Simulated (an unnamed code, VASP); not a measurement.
Two plane-wave programs on Al3FeCo2

```
Al Fe Co
1.0
    -2.02210    3.47889   -0.02029
     0.01553   -0.01971    4.83164
     6.04091    3.46424    0.00508
Al Fe Co
6 2 4
Direct
  0.00832 0.98472 0.98796
  0.48410 0.97586 0.50909
  0.04230 0.32922 0.33799
  0.45966 0.33863 0.81677
  0.48792 0.66450 0.18787
  0.95265 0.67740 0.64086
  0.02461 0.49625 0.02256
  0.49609 0.50841 0.49521
  0.52541 0.16573 0.15008
  0.04432 0.18574 0.67605
  0.98296 0.83421 0.32699
  0.49166 0.83934 0.84858
```

Change from the starting cell: cell x2, atoms moved at random (sigma 0.15 Å) and cell strained at random (1.5 %), then relaxed without symmetry.

Alike in both runs: task relaxation of cell and atoms; functional PBE; k mesh 6 × 4 × 4; occupations gaussian, width 0.2 eV; no spin polarisation.

```csv
,VASP,unnamed code
version,VASP 6.6.1,unnamed code
potentials or method,"VASP PAW PBE potentials, release 64 (Al, Fe, Co)","scalar-relativistic, plane waves, PAW"
plane-wave cutoff (eV),600,420
valence electrons in the cell,70,118
```

|  | VASP | unnamed code | unnamed code less VASP |
| --- | --- | --- | --- |
| gap on the k mesh at the Fermi level, each at its own relaxed structure (eV) | none | none | - |
| relaxed volume (Å³/atom) | 11.64 | 11.64 | 0.000 |
| relaxed length of the cell vector where the two differ most in proportion (Å) | 6.994 | 6.995 | +0.0014 |

A gap of «none» marks a metal or a gap that the smearing closes. VASP's potentials hold 70 valence electrons a cell and the unnamed code's 118, so a difference there can come from the potentials and not from the codes.

Run times:

|  | VASP | unnamed code |
| --- | --- | --- |
| wall time | not given | 123 s |
| run on | 1 core | 1 thread |
| processor | Intel Xeon Platinum 8488C (Sapphire Rapids) | Intel Xeon 6975P-C (Granite Rapids) |
| launch command | `mpirun -np 1 vasp_std > vasp.out` | `dft run input.yaml --threads 1 --pin off --max-ram 2560MiB --backend cpu --events-out ev --progress --plain --runs-dir out` |

Each time is that of a single run on a host shared with other jobs, which can slow it. The unnamed code's time covers its whole relaxation, of 5 steps. The unnamed code was a development build.
